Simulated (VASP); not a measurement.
# PtS2 (P-3m1) in VASP: notebook

The runs below take PtS2 through relaxation of the atoms, with PBE.

All numbers are computed with VASP 6.6.1; they aren't measurements. Logs are shortened: lines on timing, memory, paths and dates and some standing lists are left out, and cuts for length are marked.

### 1 The cell of the first run

The structure is trigonal, space group P-3m1 (No. 164). Conventional cell: a = 3.702 Å, b = 3.702 Å, c = 6.822 Å, α = 90.00°, β = 90.00°, γ = 120.00°. Within 3.3 Å of Pt (site symmetry -3m) lie 6 S at 2.50 Å. S (site symmetry 3m) has 3 Pt at 2.50 Å and 3 S at 3.35 Å within 3.4 Å.

### 2 Relaxation of the atoms, PBE

INCAR

```
SYSTEM = PtS2
PREC = Accurate
ENCUT = 520
EDIFF = 1E-6
ISMEAR = 0
SIGMA = 0.05
LREAL = .FALSE.
LASPH = .TRUE.
NELM = 80
ALGO = Normal
ISIF = 2
LWAVE = .FALSE.
LCHARG = .FALSE.
GGA = PE
IBRION = 2
NSW = 50
EDIFFG = -0.01
```

KPOINTS

```
Automatic mesh
0
G
  9 9 4
  0 0 0
```

POSCAR

```
PtS2
1.0
    3.7018000000      0.0000000000      0.0000000000
   -1.8509000000      3.2058528397      0.0000000000
    0.0000000000      0.0000000000      6.8215000000
Pt S
1 2
Direct
    0.0000000000      0.0000000000      0.0000000000
    0.3333333333      0.6666666667      0.1889525212
    0.6666666667      0.3333333333      0.8110474788
```

Potentials or basis: VASP PAW PBE potentials, release 64 (Pt, S).

On the command line:

```
cat potpaw_PBE.64/Pt/POTCAR potpaw_PBE.64/S/POTCAR > POTCAR
mpirun -np 1 vasp_std > vasp.out
```

OUTCAR:

```text
SYSTEM = PtS2
   PREC = Accurate
   ENCUT = 520
   EDIFF = 1E-6
   ISMEAR = 0
   LREAL = .FALSE.
   LASPH = .TRUE.
   NELM = 80
   ISIF = 2
   GGA = PE
   IBRION = 2
   NSW = 50
   EDIFFG = -0.01

 ion  position               nearest neighbor table
   1  0.000  0.000  0.000-   2 2.50   3 2.50   2 2.50   3 2.50   3 2.50   2 2.50
   2  0.333  0.667  0.189-   1 2.50   1 2.50   1 2.50
   3  0.667  0.333  0.811-   1 2.50   1 2.50   1 2.50

  LATTYP: Found a hexagonal cell.
 ALAT       =     3.7018000000
 C/A-ratio  =     1.8427521746

  Lattice vectors:

 A1 = (   3.7018000000,   0.0000000000,   0.0000000000)
 A2 = (  -1.8509000000,   3.2058528397,   0.0000000000)
 A3 = (   0.0000000000,   0.0000000000,   6.8215000000)

Analysis of symmetry for initial positions (statically):
=====================================================================
 Subroutine PRICEL returns:
 Original cell was already a primitive cell.

 Routine SETGRP: Setting up the symmetry group for a
 hexagonal supercell.

 Subroutine GETGRP returns: Found 12 space group operations
 (whereof 12 operations were pure point group operations)
 out of a pool of 24 trial point group operations.

The static configuration has the point symmetry D_3d.

Analysis of symmetry for dynamics (positions and initial velocities):
=====================================================================
 Subroutine PRICEL returns:
 Original cell was already a primitive cell.

 Routine SETGRP: Setting up the symmetry group for a
 hexagonal supercell.

 Subroutine GETGRP returns: Found 12 space group operations
 (whereof 12 operations were pure point group operations)
 out of a pool of 24 trial point group operations.

The dynamic configuration has the point symmetry D_3d.

 Subroutine INISYM returns: Found 12 space group operations
 (whereof 12 operations are pure point group operations),
 and found     1 'primitive' translations

----------------------------------------------------------------------------------------

                                     Primitive cell

  volume of cell :      80.9536

  direct lattice vectors                    reciprocal lattice vectors
     3.701800000  0.000000000  0.000000000     0.270138851  0.155964739  0.000000000
    -1.850900000  3.205852840  0.000000000     0.000000000  0.311929477  0.000000000
     0.000000000  0.000000000  6.821500000     0.000000000  0.000000000  0.146595324

  length of vectors
     3.701800000  3.701800000  6.821500000     0.311929477  0.311929477  0.146595324

  position of ions in fractional coordinates (direct lattice)
     0.000000000  0.000000000  0.000000000
     0.333333333  0.666666667  0.188952521
     0.666666667  0.333333333  0.811047479

  ion indices of the primitive-cell ions
   primitive index   ion index
                 1           1
                 2           2
                 3           3

----------------------------------------------------------------------------------------

 KPOINTS: Automatic mesh

Automatic generation of k-mesh.
 Grid dimensions read from file:
 generate k-points for:    9    9    4

 Generating k-lattice:

  Cartesian coordinates                     Fractional coordinates (reciprocal lattice)
     0.030015428  0.017329415  0.000000000     0.111111111  0.000000000  0.000000000
     0.000000000  0.034658831  0.000000000     0.000000000  0.111111111  0.000000000
     0.000000000  0.000000000  0.036648831     0.000000000  0.000000000  0.250000000

  Length of vectors
     0.034658831  0.034658831  0.036648831

  Shift w.r.t. Gamma in fractional coordinates (k-lattice)
     0.000000000  0.000000000  0.000000000

 Subroutine IBZKPT returns following result:
 ===========================================

 Found     43 irreducible k-points:

 Following reciprocal coordinates:
            Coordinates               Weight
  0.000000  0.000000  0.000000      1.000000
  0.111111  0.000000  0.000000      6.000000
  0.222222  0.000000  0.000000      6.000000
  0.333333  0.000000  0.000000      6.000000
  0.444444  0.000000  0.000000      6.000000
  0.111111  0.111111  0.000000      6.000000
[... 16 lines left out ...]
  0.222222  0.111111  0.250000     12.000000
 -0.111111  0.333333  0.250000     12.000000
 [... further k-points ...]
   k-points           NKPTS =     43   k-points in BZ     NKDIM =     43   number of bands    NBANDS=     15
   number of dos      NEDOS =    301   number of ions     NIONS =      3
   total plane-waves  NPLWV =  42336
   dimension x,y,z NGX =    28 NGY =   28 NGZ =   54
   dimension x,y,z NGXF=    56 NGYF=   56 NGZF=  108
   ions per type =               1   2
   NGX,Y,Z   is equivalent  to a cutoff of  12.57, 12.57, 13.16 a.u.
   NGXF,Y,Z  is equivalent  to a cutoff of  25.15, 25.15, 26.32 a.u.
 SYSTEM =  PtS2
   PREC   = accura    normal or accurate (medium, high low for compatibility)
   ISTART =      0    job   : 0-new  1-cont  2-samecut
   ICHARG =      2    charge: 1-file 2-atom 10-const
   ISPIN  =      1    spin polarized calculation?
   LNONCOLLINEAR =      F non collinear calculations
   LSORBIT =      F    spin-orbit coupling
   LASPH  =      T    aspherical Exc in radial PAW
   ENCUT  =  520.0 eV  38.22 Ry    6.18 a.u.   6.88  6.88 12.68*2*pi/ulx,y,z
   NELM   =     80;   NELMIN=  2; NELMDL= -5     # of ELM steps
   EDIFF  = 0.1E-05   stopping-criterion for ELM
   LREAL  =      F    real-space projection
   EDIFFG = -.1E-01   stopping-criterion for IOM
   NSW    =     50    number of steps for IOM
   IBRION =      2    ionic relax: 0-MD 1-quasi-New 2-CG
   NFREE  =      1    steps in history (QN), initial steepest desc. (CG)
   ISIF   =      2    stress and relaxation
   ISYM   =      2    0-nonsym 1-usesym 2-fastsym
   POTIM  = 0.5000    time-step for ionic-motion
   TEBEG  =    0.0;   TEEND  =   0.0 temperature during run
   PSTRESS=    0.0 pullay stress
   NELECT =      22.0000    total number of electrons
   NUPDOWN=      -1.0000    fix difference up-down
   EMIN   =  10.00;   EMAX   =-10.00  energy-range for DOS
   EFERMI =   0.00;   METHOD = LEGACY
   ISMEAR =     0;   SIGMA  =   0.05  broadening in eV -4-tet -1-fermi 0-gaus
   EFERMI_NEDOS =   21; number of points for ismear=-14 and -15
   IALGO  =     38    algorithm
   IMIX   =      4    mixing-type and parameters
     AMIX     =   0.40;   BMIX     =  1.00
     AMIX_MAG =   1.60;   BMIX_MAG =  1.00
  volume/ion in A,a.u.               =      26.98       182.10
  Fermi-wavevector in a.u.,A,eV,Ry     =   1.060401  2.003868 15.299084  1.124451
  Thomas-Fermi vector in A             =   2.195781
   LORBIT       =      0    0 simple, 1 ext, 2 COOP (PROOUT), +10 PAW based schemes
   GGA     = PE    functional components
   LHFCALC =     F    Hartree Fock is set to
   AEXX    =    0.0000 exact exchange contribution
   IVDW    =     0    specifies the selected vdW correction
   LEPSILON=     F    determine dielectric tensor
   LRPA    =     F    only Hartree local field effects (RPA)
 conjugate gradient relaxation of ions
 non-spin polarized calculation
 Gauss-broadening in eV      SIGMA  =   0.05
  energy-cutoff  :      520.00
  volume of cell :       80.95
 maximum number of plane-waves:      2196
   NGX = 13   NGY = 13   NGZ = 25

--------------------------------------- Ionic step        1  -------------------------------------------

 number of electron      22.0000003 magnetization

 Free energy of the ion-electron system (eV)
  ---------------------------------------------------
  ext. energy  EPLUGINS =         0.00000000
  ---------------------------------------------------
  free energy    TOTEN  =       -15.18684552 eV

  energy without entropy =      -15.18684552  energy(sigma->0) =      -15.18684552

------------------------ aborting loop because EDIFF is reached ----------------------------------------

  FORCE on cell =-STRESS in cart. coord.  units (eV):
  Direction    XX          YY          ZZ          XY          YZ          ZX
  --------------------------------------------------------------------------------------
  -------------------------------------------------------------------------------------
  Total       -5.0252469     -5.0252469     -3.5088846     -0.0000000      0.0000000      0.0000000
  in kB      -99.4561324    -99.4561324    -69.4453628     -0.0000000      0.0000000      0.0000000
  external PRESSURE =     -89.4525425 kB  Pullay stress =       0.0000000 kB

 VOLUME and BASIS-vectors are now :
 -----------------------------------------------------------------------------
  energy-cutoff  :      520.00
  volume of cell :       80.95
      direct lattice vectors                 reciprocal lattice vectors
     3.701800000  0.000000000  0.000000000     0.270138851  0.155964739  0.000000000
    -1.850900000  3.205852840  0.000000000     0.000000000  0.311929477  0.000000000
     0.000000000  0.000000000  6.821500000     0.000000000  0.000000000  0.146595324
[... 38 lines left out ...]
 POSITION                                       TOTAL-FORCE (eV/Angst)
 -----------------------------------------------------------------------------------
      0.00000      0.00000      0.00000         0.000000      0.000000     -0.000000
     -0.00000      2.13724      1.22446        -0.000000     -0.000000     -0.715120
      1.85090      1.06862      5.59704         0.000000      0.000000      0.715120
 -----------------------------------------------------------------------------------
    total drift:                                0.000000     -0.000000      0.000000

  FREE ENERGIE OF THE ION-ELECTRON SYSTEM (eV)
  ---------------------------------------------------
  free  energy   TOTEN  =       -15.3198980161 eV

  energy  without entropy=      -15.3198980161  energy(sigma->0) =      -15.31989802

--------------------------------------- Ionic step        3  -------------------------------------------

 number of electron      22.0000002 magnetization

 Free energy of the ion-electron system (eV)
  ---------------------------------------------------
  ext. energy  EPLUGINS =         0.00000000
  ---------------------------------------------------
  free energy    TOTEN  =       -15.36875238 eV

  energy without entropy =      -15.36875238  energy(sigma->0) =      -15.36875238

 E-fermi :   2.2939     XC(G=0):  -8.2259

 val. band max:        2.0617278503   @ k =   0.1111   0.1111   0.0000
 cond. band min:       3.4893225444   @ k =   0.0000   0.2222   0.2500
 fundamental gap:      1.4275946941
 Fermi energy:         2.2938501201

 k-point     1 :       0.0000    0.0000    0.0000
  band No.  band energies     occupation
      1     -11.8758      2.00000
      2      -9.5550      2.00000
      3      -3.5786      2.00000
      4      -3.5786      2.00000
      5      -2.8670      2.00000
      6      -0.7999      2.00000
      7      -0.7999      2.00000
      8       1.2423      2.00000
      9       1.4741      2.00000
     10       1.4741      2.00000
     11       1.6100      2.00000
     12       4.9397      0.00000
     13       4.9397      0.00000
     14       6.9612      0.00000
     15       7.9025      0.00000
[... 397 lines left out ...]
 k-point    24 :      -0.1111    0.3333    0.2500
  band No.  band energies     occupation
      1     -11.0331      2.00000
      2      -9.8567      2.00000
      3      -3.2046      2.00000
      4      -3.0918      2.00000
      5      -2.5398      2.00000
      6      -1.6964      2.00000
      7      -1.3784      2.00000
      8      -0.1368      2.00000
      9       1.0618      2.00000
     10       1.2615      2.00000
     11       2.0028      2.00000
     12       3.6209      0.00000
     13       4.2468      0.00000
     14       8.2093      0.00000
     15       9.2489      0.00000

 [... further k-points ...]

------------------------ aborting loop because EDIFF is reached ----------------------------------------

  FORCE on cell =-STRESS in cart. coord.  units (eV):
  Direction    XX          YY          ZZ          XY          YZ          ZX
  --------------------------------------------------------------------------------------
  -------------------------------------------------------------------------------------
  Total       -2.7181341     -2.7181341     -0.0903188      0.0000000      0.0000000      0.0000000
  in kB      -53.7953884    -53.7953884     -1.7875256      0.0000000      0.0000000      0.0000000
  external PRESSURE =     -36.4594341 kB  Pullay stress =       0.0000000 kB

 VOLUME and BASIS-vectors are now :
 -----------------------------------------------------------------------------
  energy-cutoff  :      520.00
  volume of cell :       80.95
      direct lattice vectors                 reciprocal lattice vectors
     3.701800000  0.000000000  0.000000000     0.270138851  0.155964739  0.000000000
    -1.850900000  3.205852840  0.000000000     0.000000000  0.311929477  0.000000000
     0.000000000  0.000000000  6.821500000     0.000000000  0.000000000  0.146595324

 POSITION                                       TOTAL-FORCE (eV/Angst)
 -----------------------------------------------------------------------------------
      0.00000      0.00000      0.00000        -0.000000      0.000000      0.000000
     -0.00000      2.13724      1.15798         0.000000      0.000000     -0.009792
      1.85090      1.06862      5.66352        -0.000000     -0.000000      0.009792
 -----------------------------------------------------------------------------------
    total drift:                                0.000000     -0.000000      0.000000

  FREE ENERGIE OF THE ION-ELECTRON SYSTEM (eV)
  ---------------------------------------------------
  free  energy   TOTEN  =       -15.3687523849 eV

  energy  without entropy=      -15.3687523849  energy(sigma->0) =      -15.36875238

 reached required accuracy - stopping structural energy minimisation
```

Wall time 94 s (1 thread of Intel Xeon Platinum 8488C (Sapphire Rapids), shared host); peak memory 0.22 GiB.

Results:

```
Free energy                  : -15.3688 eV
Energy gained by relaxing    : 60.6 meV/atom
Ionic steps                  : 3
Pressure after relaxing      : -3.6 GPa
Largest force after relaxing : 0.010 eV/Å
Band gap on the k mesh       : 1.43 eV (least direct gap 1.46 eV)
```

Forces in eV/Å, atoms in the order of the input:
```
Pt   0.000  0.000  0.000
S    0.000  0.000 -0.010
S    0.000  0.000  0.010
```

Step by step:
```tsv
step	energy change (eV)	largest force (eV/Å)	pressure (GPa)
1	0.0000	1.3365	-8.95
2	-0.1331	0.7151	-6.50
3	-0.1819	0.0098	-3.65
```

Final structure:
```
Pt S
1.0
     3.70180    0.00000    0.00000
    -1.85090    3.20585    0.00000
     0.00000    0.00000    6.82150
Pt S
1 2
Direct
  0.00000 0.00000 0.00000
  0.33333 0.66667 0.16975
  0.66667 0.33333 0.83025
```

Caveat: spin-orbit coupling is left out, which moves the levels of the heavy elements; this functional lacks dispersion, which binds layers or chains, so the pressure and a relaxed spacing across them are unreliable. A k mesh can miss the band edges.

(Continued in part 2 of 4.)
